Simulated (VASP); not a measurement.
**CmTe: single point with LDA+U**

Crystal: CmTe.

```
Cm Te
1.0
     0.00000    3.42700    3.42700
     3.42700    0.00000    3.42700
     3.42700    3.42700    0.00000
Cm Te
1 1
Direct
  0.00000 0.00000 0.00000
  0.25000 0.25000 0.25000
```

* Program: VASP 6.6.1
* Task: single point
* Functional: LDA
* Potentials or basis: VASP PAW LDA potentials, release 64 (Cm, Te)
* Cutoff: 520 eV
* k mesh: 5 × 5 × 5
* Occupations: gaussian, width 0.05 eV
* Spin: collinear spin
* Starting moments: [7.0, 0.0] μB
* Hubbard terms: Cm f U = 6.0 eV
* Dipole correction: no
* Further INCAR settings: ALGO = Fast; EDIFF = 1e-06; NBANDS = 23

The pressure is 0.1 GPa, the net moment is 7.56 μB per cell and the site moments are Cm +7.07; Te -0.05 μB. The valence electrons inside the program's atomic spheres are Cm 16.15; Te 3.55.

Levels at points of the mesh, in eV from the Fermi level:
Spin up:
| k point | band 13 | band 14 | band 15 | band 16 | band 17 | band 18 | band 19 | band 20 |
| --- | --- | --- | --- | --- | --- | --- | --- | --- |
| (0.00, 0.00, 0.00) | -3.99 | -3.99 | -3.99 | -0.58 | 0.51 | 0.51 | 3.94 | 3.94 |
Spin down:
```
           k point  band 4  band 5  band 6  band 7  band 8  band 9  band 10  band 11  band 12  band 13
(0.00, 0.00, 0.00)  -20.60  -12.56   -3.78   -3.78   -3.78   -0.42     1.47     1.47     2.02     2.02
```

Eigenvalues of the final occupation matrices:
```
    site  spin  trace                         eigenvalues
site 1 f     1   6.96  0.99 0.99 0.99 0.99 0.99 0.99 0.99
site 1 f     2   0.04  0.00 0.00 0.00 0.00 0.00 0.00 0.01
```

Run time: 37 s on 1 thread of Intel(R) Xeon(R) Platinum 8488C (Sapphire Rapids) (shared host), peak memory 0.21 GiB.

Caveat: the magnetic or orbital state may not be the lowest; spin-orbit coupling is left out, which moves the levels of the heavy elements; the U is typed as a test and isn't derived for this compound.
